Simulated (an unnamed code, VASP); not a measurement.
One calculation of CsCl, two programs

File POSCAR:

```
CsCl
1.0
    3.7607380000      0.0000000000      0.0000000000
    0.0000000000      3.7607380000      0.0000000000
    0.0000000000      0.0000000000      3.7607380000
Cs Cl
1 1
Direct
    0.0000000000      0.0000000000      0.0000000000
    0.5000000000      0.5000000000      0.5000000000
```

Contents of INCAR.step1:

```
SYSTEM = CsCl
PREC = Accurate
ENCUT = 550
ISMEAR = 1
SIGMA = 0.0149
LREAL = .False.
LASPH = .True.
NELM = 120
NBANDS = 15
GGA = PE
ALGO = Normal
EDIFF = 1E-5
LWAVE = .True.
LCHARG = .False.
GGA_COMPAT = .False.
```

INCAR.step2

```
SYSTEM = CsCl
PREC = Accurate
ENCUT = 550
EDIFF = 1E-6
ISMEAR = 1
SIGMA = 0.0149
LREAL = .False.
LASPH = .True.
NELM = 120
ALGO = Normal
ISIF = 2
LWAVE = .False.
LCHARG = .True.
METAGGA = R2SCAN
LMIXTAU = .True.
LELF = .True.
LVHAR = .True.
NBANDS = 15
ISTART = 1
GGA_COMPAT = .False.
```

File KPOINTS:

```
regular mesh
0
Gamma
  7 7 7
  0 0 0
```

Input for the unnamed code:

```yaml
crystal:
  lattice:
    - [3.760738, 0.0, 0.0]
    - [0.0, 3.760738, 0.0]
    - [0.0, 0.0, 3.760738]
  atoms:
    - { symbol: Cs, position: [0.0, 0.0, 0.0] }
    - { symbol: Cl, position: [0.5, 0.5, 0.5] }
  symmetry: { tolerance: 0.0003 }
kpoints:
  mp_grid: { grid: [7, 7, 7], shift: [0, 0, 0] }
  band_path:
    path:
      - [0.0, 0.0, 0.0]
      - [0.0, 0.5, 0.0]
      - [0.5, 0.5, 0.0]
      - [0.0, 0.0, 0.0]
      - [0.5, 0.5, 0.5]
      - [0.0, 0.5, 0.0]
      - [0.5, 0.5, 0.5]
      - [0.5, 0.5, 0.0]
    npoints: 8
magnetization:
  spin_polarized: false
scf:
  occupations: { method: cold, width: 0.0149 }
  lower_state_search: "off"
  max_iter: 200
hamiltonian:
  pseudopotentials: { kind: paw }
  xc: r2scan
basis:
  ecutwfc: 500
  fft_grid_basis: typed
output:
  forces: true
  stress: true
  eigenvalues: true
  bader: true
  populations: true
  elf: true
  write_potential: true
  volumetric_format: npy
  dos:
    e_range: [-12, 8]
    de: 0.05
    projected: { site_lists: { Cl: [Cl], Cs: [Cs] } }
checkpoint:
  read: saved_state
```

Alike in both runs: task single point; functional r2SCAN; k mesh 7 × 7 × 7; no spin polarisation.

|  | VASP | unnamed code |
| --- | --- | --- |
| version | VASP 6.6.1 | unnamed code |
| potentials or method | VASP PAW PBE potentials, release 64 (Cs_sv, Cl), cutoff 550 eV | PAW plane waves |
| occupations | methfessel-paxton of order 1, width 0.0149 eV | cold, width 0.0149 eV |
| valence electrons in the cell | 16 | 16 |

```csv
,VASP,unnamed code,unnamed code less VASP
gap on the k mesh at the Fermi level (eV),5.36,5.38,+0.012
pressure (GPa),11.3,11.1,-0.21
```

VASP's potentials were made for PBE, not for r2SCAN.

Spin-orbit coupling is off throughout.
